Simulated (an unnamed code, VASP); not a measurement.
**Two plane-wave programs on Si2NF2**

```
Si N F
1.0
     3.47472    0.00000    0.00000
    -1.73736    3.00919    0.00000
     0.00000    0.00000    5.95083
Si N F
2 1 2
Direct
  0.33333 0.66667 0.00000
  0.66667 0.33333 0.00000
  0.00000 0.00000 0.50000
  0.00000 0.00000 0.13261
  0.00000 0.00000 0.86739
```

Alike in both runs: task relaxation of cell and atoms; functional PBE; k mesh 6 × 6 × 4; occupations gaussian, width 0.1 eV; collinear spin.

|  | VASP | unnamed code |
| --- | --- | --- |
| version | VASP 6.6.1 | unnamed code |
| potentials or method | VASP PAW PBE potentials, release 64 (Si, N, F), cutoff 600 eV | scalar-relativistic, plane waves, PAW |
| valence electrons in the cell | 27 | 27 |

```csv
,VASP,unnamed code,unnamed code less VASP
"gap on the k mesh at the Fermi level, each at its own relaxed structure (eV)",none,none,-
net moment per atom (μB),0.40,0.40,0.000
size of the moment on the site where the two differ most (μB),1.29,1.28,-0.008
relaxed volume (Å³/atom),18.85,19.25,+0.402
relaxed length of the cell vector where the two differ most in proportion (Å),6.982,7.060,+0.0776
```

Site moments also hang on the region over which each program counts them. A gap of «none» marks a metal or a gap that the smearing closes.

Noted on VASP's run: the volume moved by over 15 %.

Time and hardware:

- unnamed code: 143 s of wall time on 1 thread of an Arm Neoverse N1, started by `dft run input.yaml --threads 1 --pin off --max-ram 2560MiB --backend cpu --events-out ev --progress --plain --runs-dir out`.

Each run was timed once on a host shared with other jobs, which can slow it. The unnamed code's time covers its whole relaxation, of 16 steps. The unnamed code was a development build. These times show the scale of the cost.
